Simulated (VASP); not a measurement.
**MgO: phonons with PBE+D3(BJ)**

Crystal: MgO.

```
Mg O
1.0
     0.00000    2.10383    2.10383
     2.10383    0.00000    2.10383
     2.10383    2.10383    0.00000
Mg O
1 1
Direct
  0.00000 0.00000 0.00000
  0.50000 0.50000 0.50000
```

```yaml
Program: VASP 6.6.1
Task: phonons
Functional: PBE
Dispersion: D3(BJ)
Potentials_or_basis: VASP PAW PBE potentials, release 64 (Mg, O)
Cutoff: 600 eV
k_mesh: 10 × 10 × 10
Occupations: gaussian, width 0.01 eV
Spin: no spin polarisation
Dipole_correction: no
Further_INCAR_settings: ALGO = Normal; EDIFF = 1e-08; NBANDS = 11; IBRION = 6; POTIM = 0.015; NSW = 1
```

```yaml
Highest_phonon_frequency_at_Γ_LO-TO_splitting_left_out: 398 cm⁻¹
Dispersion_energy_per_atom: -0.294 eV
```

Phonon frequencies in cm⁻¹ (negative: imaginary):
```csv
q point,frequencies
"(0.000, 0.000, 0.000)",0 0 0 398 398 398
```

Run time: 64 s on 1 thread of Intel Xeon 8481C, with other jobs on the host, peak memory 0.18 GiB.
